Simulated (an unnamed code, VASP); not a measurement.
# BAs: VASP beside the unnamed code

```xyz
2
Lattice="0.0000 2.3660 2.3660 2.3660 0.0000 2.3660 2.3660 2.3660 0.0000" Properties=species:S:1:pos:R:3 pbc="T T T"
B     0.0000    0.0000    0.0000
As    1.1830    1.1830    1.1830
```

Alike in both runs: functional LDA; k mesh 10 × 10 × 10; occupations gaussian, width 0.02 eV; no spin polarisation.

The unnamed code relaxed the structure, and its values are those at the end. VASP's run is a single point on that final structure, the one shown.

```csv
,VASP,unnamed code
version,VASP 6.6.1,unnamed code
potentials or method,"VASP PAW LDA potentials, release 64 (B, As_d)","scalar-relativistic, plane waves, PAW"
plane-wave cutoff (eV),560,420
valence electrons in the cell,18,18
```

```csv
,VASP,unnamed code,unnamed code less VASP
gap on the k mesh at the Fermi level (eV),1.10,1.11,+0.004
least direct gap on the mesh (eV),3.29,3.29,+0.003
pressure (GPa),1.1,0.0,-1.09
```

The unnamed code warns that its potentials were made for another functional, while VASP's fit it. LDA's correlation is that of Perdew and Zunger in VASP and of Perdew and Wang (1992) in the unnamed code.

How long it took:

- unnamed code: 2 s of wall time on 4 threads of an Intel Xeon 6975P-C (Granite Rapids), started by `dft run input.yaml --threads 4 --pin off --max-ram 10240MiB --backend cpu --events-out ev --progress --plain --runs-dir out`.

Each run was timed once on a host shared with other jobs, which can slow it. The unnamed code's time covers its whole relaxation, of 5 steps. The unnamed code was a development build.
